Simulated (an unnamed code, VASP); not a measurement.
# AlCo3: VASP beside the unnamed code

Contents of INCAR:

```
SYSTEM = AlCo3
PREC = Accurate
ENCUT = 520
EDIFF = 1E-7
ISMEAR = 0
SIGMA = 0.1
LREAL = .FALSE.
LASPH = .TRUE.
NELM = 150
ALGO = Fast
ISIF = 2
LWAVE = .FALSE.
LCHARG = .TRUE.
ISPIN = 2
MAGMOM = 0 3 3 3
LORBIT = 11
LMAXMIX = 4
GGA = PS
LELF = .TRUE.
LVHAR = .TRUE.
NBANDS = 27
```

File KPOINTS:

```
Automatic mesh
0
G
  12 12 12
  0 0 0
```

Contents of POSCAR:

```
AlCo3
1.0
    3.5749480000      0.0000000000      0.0000000000
    0.0000000000      3.5749480000      0.0000000000
    0.0000000000      0.0000000000      3.5749480000
Al Co
1 3
Direct
    0.0000000000      0.0000000000      0.0000000000
    0.5000000000      0.5000000000      0.0000000000
    0.5000000000      0.0000000000      0.5000000000
    0.0000000000      0.5000000000      0.5000000000
```

Input for the unnamed code:

```yaml
crystal:
  lattice:
    - [3.574948, 0.0, 0.0]
    - [0.0, 3.574948, 0.0]
    - [0.0, 0.0, 3.574948]
  atoms:
    - { symbol: Al, position: [0.0, 0.0, 0.0] }
    - { symbol: Co, position: [0.5, 0.5, 0.0], spin: 3.0 }
    - { symbol: Co, position: [0.5, 0.0, 0.5], spin: 3.0 }
    - { symbol: Co, position: [0.0, 0.5, 0.5], spin: 3.0 }
basis:
  ecutwfc: 420
kpoints:
  mp_grid: { grid: [12, 12, 12] }
hamiltonian:
  xc: pbesol
scf:
  occupations: { method: gaussian, width: 0.1 }
  lower_state_search: "off"
output:
  forces: true
  stress: true
  eigenvalues: true
  populations: true
magnetization:
  spin_polarized: true
```

Alike in both runs: task single point; functional PBEsol; k mesh 12 × 12 × 12; occupations gaussian, width 0.1 eV; collinear spin.

|  | VASP | unnamed code |
| --- | --- | --- |
| version | VASP 6.6.1 | unnamed code |
| potentials or method | VASP PAW PBE potentials, release 64 (Al, Co) | scalar-relativistic, plane waves, PAW |
| plane-wave cutoff (eV) | 520 | 420 |
| valence electrons in the cell | 30 | 54 |

VASP gave:

* gap on the k mesh at the Fermi level (eV): none
* pressure (GPa): -7.7
* net moment per atom (μB): 0.96
* size of the moment on the site where the two differ most (μB): 1.32

**Question.** Estimate the unnamed code's values.

**Answer.** gap on the k mesh at the Fermi level (eV): none; pressure (GPa): -7.4; net moment per atom (μB): 0.97; size of the moment on the site where the two differ most (μB): 1.35.

VASP's potentials were made for PBE, not for PBEsol. Site moments also hang on the region over which each program counts them. A gap of «none» marks a metal or a gap that the smearing closes. The functional is the same, so the differences come from potentials, cutoffs and numerics. VASP's potentials hold 30 valence electrons a cell and the unnamed code's 54, so a difference there can come from the potentials and not from the codes.

Time and hardware:

- unnamed code: 16 s of wall time on 1 thread of a virtual AMD Turin (Zen 5), started by `dft run input.yaml --threads 1 --pin off --max-ram 2560MiB --backend cpu --events-out ev --progress --plain --runs-dir out`.

Each time is that of a single run on a host shared with other jobs, which can slow it. A run may also have computed things that aren't shown. The unnamed code was a development build.
